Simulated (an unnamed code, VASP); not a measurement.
## GaAs in VASP and in the unnamed code

File INCAR:

```
PREC = Accurate ; ENCUT = 400
EDIFF = 1E-6 ; ISMEAR = 0
SIGMA = 0.02 ; LREAL = F
LASPH = T ; NELM = 120
ALGO = Normal ; ISIF = 2
LWAVE = F ; LCHARG = F
LDIPOL = T ; IDIPOL = 3
DIPOL = 0.5 0.5 0.500 ; GGA = PE
NBANDS = 16 ; GGA_COMPAT = F
NELMDL = -8
```

Contents of KPOINTS:

```
Automatic mesh
0
Gamma
  9 9 1
```

Contents of POSCAR:

```
GaAs
1.0
    4.2480000000      0.0000000000      0.0000000000
   -2.1240000000      3.6788759153      0.0000000000
    0.0000000000      0.0000000000     28.0000000000
Ga As
1 1
Direct
    0.3333333333      0.6666666667      0.5025535714
    0.6666666667      0.3333333333      0.4974464286
```

Input for the unnamed code:

```yaml
crystal:
  lattice:
    - [4.248, 0.0, 0.0]
    - [-2.124, 3.6788759153, 0.0]
    - [0.0, 0.0, 28.0]
  atoms:
    - { symbol: Ga, position: [0.3333333333, 0.6666666667, 0.5025535714] }
    - { symbol: As, position: [0.6666666667, 0.3333333333, 0.4974464286] }
  periodic: [true, true, false]
basis:
  ecutwfc: 420
kpoints:
  mp_grid: { grid: [9, 9, 1] }
hamiltonian:
  xc: pbe
  pseudopotentials: { kind: paw, paw: { folder: soft_1 } }
scf:
  occupations: { method: gaussian, width: 0.02 }
output:
  forces: true
  stress: true
  eigenvalues: true
```

Alike in both runs: task single point; functional PBE; k mesh 9 × 9 × 1; occupations gaussian, width 0.02 eV; no spin polarisation.

|  | VASP | unnamed code |
| --- | --- | --- |
| version | VASP 6.6.1 | unnamed code |
| potentials or method | VASP PAW PBE potentials, release 64 (Ga_d, As), cutoff 400 eV | scalar-relativistic, plane waves, PAW |
| valence electrons in the cell | 18 | 28 |

```tsv
	VASP	unnamed code	unnamed code less VASP
gap on the k mesh at the Fermi level (eV)	none	none	-
rms of the force components (eV/Å)	0.096	0.096	+0.0005
```

Atom by atom the forces differ by 0.001 eV/Å (rms over components). A gap of «none» marks a metal or a gap that the smearing closes. The functional is the same, so the differences come from potentials, cutoffs and numerics. VASP's potentials hold 18 valence electrons a cell and the unnamed code's 28, so a difference there can come from the potentials and not from the codes.

How long it took:

- unnamed code: 17 s of wall time on 1 thread of an Arm Neoverse N1, started by `dft run input.yaml --threads 1 --pin off --max-ram 3072MiB --backend cpu --events-out ev --progress --plain --runs-dir out`.

Each time is that of a single run on a host shared with other jobs, which can slow it. A run may also have computed things that aren't shown. The unnamed code was a development build. These times show the scale of the cost.
